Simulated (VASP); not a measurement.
Wanted: the native input for a VASP 6.6.1 run.

| Property | Result |
| --- | --- |
| Task | relaxation of cell and atoms |
| Functional | PBE-based screened hybrid with 25 % exact exchange |
| Potentials or basis | VASP PAW PBE potentials, release 64 (Ti_sv, Te) |
| Cutoff | 600 eV |
| k mesh | 4 × 4 × 4 |
| Occupations | fermi-dirac, width 0.05 eV |
| Spin | no spin polarisation |
| Dipole correction | no |
| Grid for exact exchange (PRECFOCK) | Normal |
| Share of exact exchange | 0.25 |
| Further INCAR settings | ALGO = Normal; EDIFF = 1e-06; IBRION = 2; EDIFFG = -0.01; NSW = 60; ISIF = 3 |
| Screening parameter | 0.3 1/Å |

TiTe:

```
CELL_PARAMETERS angstrom
3.63109 0.00000 0.00000
0.00000 3.63109 0.00000
0.00000 0.00000 3.63109
ATOMIC_POSITIONS crystal
Ti 0.00000 0.00000 0.00000
Te 0.50000 0.50000 0.50000
```

The input as run:

POSCAR

```
TiTe
1.0
    3.6310931200      0.0000000000      0.0000000000
    0.0000000000      3.6310931200      0.0000000000
    0.0000000000      0.0000000000      3.6310931200
Ti Te
1 1
Direct
    0.0000000000      0.0000000000      0.0000000000
    0.5000000000      0.5000000000      0.5000000000
```

INCAR.step1

```
ALGO     = Normal         # electronic algorithm
EDIFF    = 1E-5           # SCF threshold, eV
ENCUT    = 600            # plane-wave cutoff, eV
GGA      = PE             # functional
ISMEAR   = -1             # smearing method
LASPH    = T              # aspherical terms in the spheres
LCHARG   = F              # write CHGCAR
LREAL    = F              # projectors in reciprocal space
LWAVE    = T              # write WAVECAR
NBANDS   = 16             # bands
NELM     = 100            # most SCF steps
PREC     = Accurate       # precision mode
SIGMA    = 0.05           # smearing width, eV
```

INCAR.step2

```
AEXX     = 0.25           # exact-exchange fraction
ALGO     = Normal         # electronic algorithm
EDIFF    = 1E-6           # SCF threshold, eV
EDIFFG   = -0.01          # ionic threshold
ENCUT    = 600            # plane-wave cutoff, eV
GGA      = PE             # functional
HFSCREEN = 0.3            # screening, 1/A
IBRION   = 2              # ionic algorithm
ISIF     = 3              # what is computed and relaxed
ISMEAR   = -1             # smearing method
ISTART   = 1            
LASPH    = T              # aspherical terms in the spheres
LCHARG   = F              # write CHGCAR
LHFCALC  = T              # exact exchange
LREAL    = F              # projectors in reciprocal space
LWAVE    = F              # write WAVECAR
NELM     = 100            # most SCF steps
NSW      = 60             # ionic steps
PREC     = Accurate       # precision mode
PRECFOCK = Normal       
SIGMA    = 0.05           # smearing width, eV
```

KPOINTS

```
k-points
0
Gamma
  4 4 4
```

Potentials or basis: VASP PAW PBE potentials, release 64 (Ti_sv, Te).

Run with:

```console
$ cat potpaw_PBE.64/Ti_sv/POTCAR potpaw_PBE.64/Te/POTCAR > POTCAR
$ cp INCAR.step1 INCAR
$ mpirun -np 1 vasp_std > vasp.out
$ cp INCAR.step2 INCAR
$ mpirun -np 1 vasp_std > vasp.out
```

Results of the run:

```
Relaxed volume                        : 19.60 Å³/atom
Relaxed cell                          : a = 3.397 Å, b = 3.397 Å, c = 3.397 Å, α = 90.00°, β = 90.00°, γ = 90.00°
Space group after relaxing (to 0.1 Å) : Pm-3m (No. 221)
Energy gained by relaxing             : 218.7 meV/atom
Ionic steps                           : 3
Pressure after relaxing               : 0.0 GPa
Band gap on the k mesh                : zero (bands 9 and 10 overlap by 2.83 eV)
```

Caveat: the k points lie up to 0.46 Å⁻¹ apart in the final cell, too coarse for converged energies and pressures of a metal; the volume moved by over 15 % at a fixed basis, so the end points are rough; the PAW data sets were made with another functional, which shifts forces and pressure a little; spin-orbit coupling is left out, which moves the levels of the heavy elements.

It took 51 min on 1 thread of Intel(R) Xeon(R) Platinum 8259CL CPU @ 2.50GHz (Skylake/Cascade Lake), on a shared host, peak memory 0.29 GiB.
